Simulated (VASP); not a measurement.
# Re in VASP: density of states with PBE

Aim: the density of states of Re with PBE.

Everything below comes from runs of VASP 6.6.1. Logs are shortened: lines on timing, memory, paths and dates and some standing lists are left out, and cuts for length are marked.

### Step 1. The cell of the first run

The cell holds a slab with vacuum, 1 atom: a = 2.577 Å, b = 2.577 Å, c = 16.000 Å, α = 90.00°, β = 90.00°, γ = 120.00°.

### Step 2. Density of states, PBE

POSCAR

```
Re
1.0
    2.5770817229      0.0000000000      0.0000000000
   -1.2885408615      2.2318182397      0.0000000000
    0.0000000000      0.0000000000     16.0000000000
Re
1
Direct
    0.0000000000      0.0000000000      0.5000000000
```

INCAR.step1

```
PREC = Accurate
ENCUT = 520
EDIFF = 1E-6
ISMEAR = -1
SIGMA = 0.03
LREAL = F
LASPH = T
NELM = 60
ALGO = Normal
ISIF = 2
LWAVE = F
LCHARG = T
LMAXMIX = 4
LDIPOL = T
IDIPOL = 3
DIPOL = 0.5 0.5 0.500
GGA = PE
NBANDS = 10
```

KPOINTS.step1

```
regular mesh
0
Gamma
  15 15 1
```

INCAR.step2

```
PREC = Accurate
ENCUT = 520
EDIFF = 1E-6
ISMEAR = -5
SIGMA = 0.03
LREAL = F
LASPH = T
NELM = 60
ALGO = Normal
ISIF = 2
LWAVE = F
LCHARG = F
LMAXMIX = 4
LDIPOL = T
IDIPOL = 3
DIPOL = 0.5 0.5 0.500
GGA = PE
LORBIT = 10
NBANDS = 10
NEDOS = 2001
ICHARG = 11
```

KPOINTS.step2

```
regular mesh
0
Gamma
  23 23 1
```

Potentials or basis: VASP PAW PBE potentials, release 64 (Re).

The run is started by

```console
$ cat potpaw_PBE.64/Re/POTCAR > POTCAR
$ cp INCAR.step1 INCAR
$ cp KPOINTS.step1 KPOINTS
$ mpirun -np 1 vasp_std > vasp.out
$ cp INCAR.step2 INCAR
$ cp KPOINTS.step2 KPOINTS
$ mpirun -np 1 vasp_std > vasp.out
```

OUTCAR:

```text
PREC = Accurate
   ENCUT = 520
   EDIFF = 1E-6
   ISMEAR = -5
   LREAL = F
   LASPH = T
   NELM = 60
   ISIF = 2
   GGA = PE
   LORBIT = 10
   ICHARG = 11

 ion  position               nearest neighbor table
   1  0.000  0.000  0.500-

  LATTYP: Found a hexagonal cell.
 ALAT       =     2.5770817229
 C/A-ratio  =     6.2085729986

  Lattice vectors:

 A1 = (   2.5770817229,   0.0000000000,   0.0000000000)
 A2 = (  -1.2885408615,   2.2318182397,   0.0000000000)
 A3 = (   0.0000000000,   0.0000000000,  16.0000000000)

Analysis of symmetry for initial positions (statically):
=====================================================================
 Subroutine PRICEL returns:
 Original cell was already a primitive cell.

 Routine SETGRP: Setting up the symmetry group for a
 hexagonal supercell.

 Subroutine GETGRP returns: Found 24 space group operations
 (whereof 24 operations were pure point group operations)
 out of a pool of 24 trial point group operations.

The static configuration has the point symmetry D_6h.

Analysis of symmetry for dynamics (positions and initial velocities):
=====================================================================
 Subroutine PRICEL returns:
 Original cell was already a primitive cell.

 Routine SETGRP: Setting up the symmetry group for a
 hexagonal supercell.

 Subroutine GETGRP returns: Found 24 space group operations
 (whereof 24 operations were pure point group operations)
 out of a pool of 24 trial point group operations.

The dynamic configuration has the point symmetry D_6h.

 Subroutine INISYM returns: Found 24 space group operations
 (whereof 24 operations are pure point group operations),
 and found     1 'primitive' translations

----------------------------------------------------------------------------------------

                                     Primitive cell

  volume of cell :      92.0252

  direct lattice vectors                    reciprocal lattice vectors
     2.577081723  0.000000000  0.000000000     0.388035812  0.224032581  0.000000000
    -1.288540862  2.231818240  0.000000000     0.000000000  0.448065161  0.000000000
     0.000000000  0.000000000 16.000000000     0.000000000  0.000000000  0.062500000

  length of vectors
     2.577081723  2.577081723 16.000000000     0.448065162  0.448065161  0.062500000

  position of ions in fractional coordinates (direct lattice)
     0.000000000  0.000000000  0.500000000

  ion indices of the primitive-cell ions
   primitive index   ion index
                 1           1

----------------------------------------------------------------------------------------

 KPOINTS: regular mesh

Automatic generation of k-mesh.
 Grid dimensions read from file:
 generate k-points for:   23   23    1

 Generating k-lattice:

  Cartesian coordinates                     Fractional coordinates (reciprocal lattice)
     0.016871122  0.009740547  0.000000000     0.043478261 -0.000000000  0.000000000
     0.000000000  0.019481094  0.000000000     0.000000000  0.043478261  0.000000000
     0.000000000  0.000000000  0.062500000     0.000000000  0.000000000  1.000000000

  Length of vectors
     0.019481094  0.019481094  0.062500000

  Shift w.r.t. Gamma in fractional coordinates (k-lattice)
     0.000000000  0.000000000  0.000000000

 TETIRR: Found    276 inequivalent tetrahedra from     3174

 Subroutine IBZKPT returns following result:
 ===========================================

 Found     56 irreducible k-points:

 Following reciprocal coordinates:
            Coordinates               Weight
  0.000000  0.000000  0.000000      1.000000
  0.043478 -0.000000  0.000000      6.000000
  0.086957 -0.000000  0.000000      6.000000
  0.130435 -0.000000  0.000000      6.000000
  0.173913  0.000000  0.000000      6.000000
  0.217391 -0.000000  0.000000      6.000000
[... 16 lines left out ...]
  0.478261  0.043478  0.000000      6.000000
  0.086957  0.086957  0.000000      6.000000
 [... further k-points ...]
   k-points           NKPTS =     56   k-points in BZ     NKDIM =     56   number of bands    NBANDS=     10
   number of dos      NEDOS =   2001   number of ions     NIONS =      1
   total plane-waves  NPLWV =  48000
   dimension x,y,z NGX =    20 NGY =   20 NGZ =  120
   dimension x,y,z NGXF=    40 NGYF=   40 NGZF=  240
   ions per type =               1
   NGX,Y,Z   is equivalent  to a cutoff of  12.90, 12.90, 12.47 a.u.
   NGXF,Y,Z  is equivalent  to a cutoff of  25.80, 25.80, 24.94 a.u.
 SYSTEM =  unknown system
   PREC   = accura    normal or accurate (medium, high low for compatibility)
   ISTART =      0    job   : 0-new  1-cont  2-samecut
   ICHARG =     11    charge: 1-file 2-atom 10-const
   ISPIN  =      1    spin polarized calculation?
   LNONCOLLINEAR =      F non collinear calculations
   LSORBIT =      F    spin-orbit coupling
   LASPH  =      T    aspherical Exc in radial PAW
   ENCUT  =  520.0 eV  38.22 Ry    6.18 a.u.   4.79  4.79 29.75*2*pi/ulx,y,z
   NELM   =     60;   NELMIN=  2; NELMDL=  0     # of ELM steps
   EDIFF  = 0.1E-05   stopping-criterion for ELM
   LREAL  =      F    real-space projection
   EDIFFG = 0.1E-04   stopping-criterion for IOM
   NSW    =      0    number of steps for IOM
   IBRION =     -1    ionic relax: 0-MD 1-quasi-New 2-CG
   NFREE  =      0    steps in history (QN), initial steepest desc. (CG)
   ISIF   =      2    stress and relaxation
   ISYM   =      2    0-nonsym 1-usesym 2-fastsym
   POTIM  = 0.5000    time-step for ionic-motion
   TEBEG  =    0.0;   TEEND  =   0.0 temperature during run
   PSTRESS=    0.0 pullay stress
   NELECT =       7.0000    total number of electrons
   NUPDOWN=      -1.0000    fix difference up-down
   EMIN   =  10.00;   EMAX   =-10.00  energy-range for DOS
   EFERMI =   0.00;   METHOD = LEGACY
   ISMEAR =    -5;   SIGMA  =   0.03  broadening in eV -4-tet -1-fermi 0-gaus
   EFERMI_NEDOS =   21; number of points for ismear=-14 and -15
   IALGO  =     38    algorithm
   IMIX   =      4    mixing-type and parameters
     AMIX     =   0.40;   BMIX     =  1.00
     AMIX_MAG =   1.60;   BMIX_MAG =  1.00
  volume/ion in A,a.u.               =      92.03       621.02
  Fermi-wavevector in a.u.,A,eV,Ry     =   0.693647  1.310803  6.546391  0.481146
  Thomas-Fermi vector in A             =   1.775919
   LORBIT       =     10    0 simple, 1 ext, 2 COOP (PROOUT), +10 PAW based schemes
   GGA     = PE    functional components
   LHFCALC =     F    Hartree Fock is set to
   AEXX    =    0.0000 exact exchange contribution
   IVDW    =     0    specifies the selected vdW correction
   LEPSILON=     F    determine dielectric tensor
   LRPA    =     F    only Hartree local field effects (RPA)
 non-spin polarized calculation
 Fermi weights with tetrahedron method with Bloechl corrections
  energy-cutoff  :      520.00
  volume of cell :       92.03
 maximum number of plane-waves:      2502
 NGX is ok and might be reduce to    20

 number of electron       7.0000000 magnetization

 dipolmoment           0.000000      0.000000      0.000000 electrons x Angstroem

 Free energy of the ion-electron system (eV)
  ---------------------------------------------------
  ext. energy  EPLUGINS =         0.00000000
  ---------------------------------------------------
  free energy    TOTEN  =        -9.95532911 eV

  energy without entropy =       -9.95532911  energy(sigma->0) =       -9.95532911

 E-fermi :  -3.4469     XC(G=0):  -3.3800

 val. band max:       -3.3944986209   @ k =   0.3478   0.1739   0.0000
 cond. band min:      -3.4382869942   @ k =   0.3043   0.1304   0.0000
 fundamental gap:     -0.0437883734
 Fermi energy:        -3.4468861465

 k-point     1 :       0.0000    0.0000    0.0000
  band No.  band energies     occupation
      1     -11.2209      2.00000
      2      -5.8808      2.00000
      3      -4.7053      2.00000
      4      -4.7053      2.00000
      5      -2.9498      0.00000
      6      -0.5323      0.00000
      7      -0.5323      0.00000
      8       1.8428      0.00000
      9       2.4431      0.00000
     10       3.0868      0.00000

 k-point     2 :       0.0435   -0.0000    0.0000
  band No.  band energies     occupation
      1     -11.1104      2.00000
      2      -5.8403      2.00000
      3      -4.7904      2.00000
      4      -4.6151      2.00000
      5      -3.0840      0.00000
      6      -0.5615      0.00000
      7      -0.4660      0.00000
      8       1.8976      0.00000
      9       2.5300      0.00000
     10       3.1413      0.00000

 k-point     3 :       0.0870   -0.0000    0.0000
  band No.  band energies     occupation
      1     -10.7885      2.00000
      2      -5.7219      2.00000
      3      -5.0194      2.00000
      4      -4.3467      2.00000
      5      -3.4435      1.06476
      6      -0.6460      0.00000
      7      -0.2808      0.00000
      8       2.0618      0.00000
      9       2.7737      0.00000
     10       3.3050      0.00000
[... 248 lines left out ...]
 k-point    23 :       0.4783    0.0435    0.0000
  band No.  band energies     occupation
      1      -9.3977      2.00000
      2      -7.1372      2.00000
      3      -2.9712      0.00000
      4      -2.0575      0.00000
      5      -0.3768      0.00000
      6       2.6262      0.00000
      7       4.6048      0.00000
      8       7.1712      0.00000
      9       8.2612      0.00000
     10       8.5229      0.00000

 k-point    24 :       0.0870    0.0870    0.0000
  band No.  band energies     occupation
      1      -9.9897      2.00000
      2      -5.5507      2.00000
      3      -5.4146      2.00000
      4      -4.1859      2.00000
      5      -3.5795      1.51501
      6      -0.9024      0.00000
      7       0.1948      0.00000
      8       2.4986      0.00000
      9       3.3505      0.00000
     10       3.7410      0.00000

 [... further k-points ...]

------------------------ aborting loop because EDIFF is reached ----------------------------------------

 vacuum level on the upper side and lower side of the slab       (xc-potential included)        -0.071        -0.071

  FORCE on cell =-STRESS in cart. coord.  units (eV):
  Direction    XX          YY          ZZ          XY          YZ          ZX
  --------------------------------------------------------------------------------------
  -------------------------------------------------------------------------------------
  Total       -0.1199593     -0.1199593      0.7962666      0.0000000      0.0000000      0.0000000
  in kB       -2.0885141     -2.0885141     13.8631557      0.0000000      0.0000000      0.0000000
  external PRESSURE =       3.2287092 kB  Pullay stress =       0.0000000 kB

 VOLUME and BASIS-vectors are now :
 -----------------------------------------------------------------------------
  energy-cutoff  :      520.00
  volume of cell :       92.03
      direct lattice vectors                 reciprocal lattice vectors
     2.577081723  0.000000000  0.000000000     0.388035812  0.224032581  0.000000000
    -1.288540862  2.231818240  0.000000000     0.000000000  0.448065161  0.000000000
     0.000000000  0.000000000 16.000000000     0.000000000  0.000000000  0.062500000

 POSITION                                       TOTAL-FORCE (eV/Angst)
 -----------------------------------------------------------------------------------
      0.00000      0.00000      8.00000         0.000000      0.000000      0.000000
 -----------------------------------------------------------------------------------
    total drift:                               -0.000000     -0.000000     -0.000000

  FREE ENERGIE OF THE ION-ELECTRON SYSTEM (eV)
  ---------------------------------------------------
  free  energy   TOTEN  =        -9.9553291085 eV

  energy  without entropy=       -9.9553291085  energy(sigma->0) =       -9.95532911

 vacuum level on the upper side and lower side of the slab         2.235         2.235

 total charge

# of ion       s       p       d       tot
------------------------------------------
    1        0.677   0.504   4.802   5.984
```

It took 2 min on 1 thread of AMD EPYC 7R13, shared host; peak memory 0.19 GiB.

What came out:

* Valence electrons inside the program's atomic spheres: Re 5.98

Caveat: spin-orbit coupling is left out, which moves the levels of the heavy elements; tetrahedron occupations give inexact forces and stress in metals.
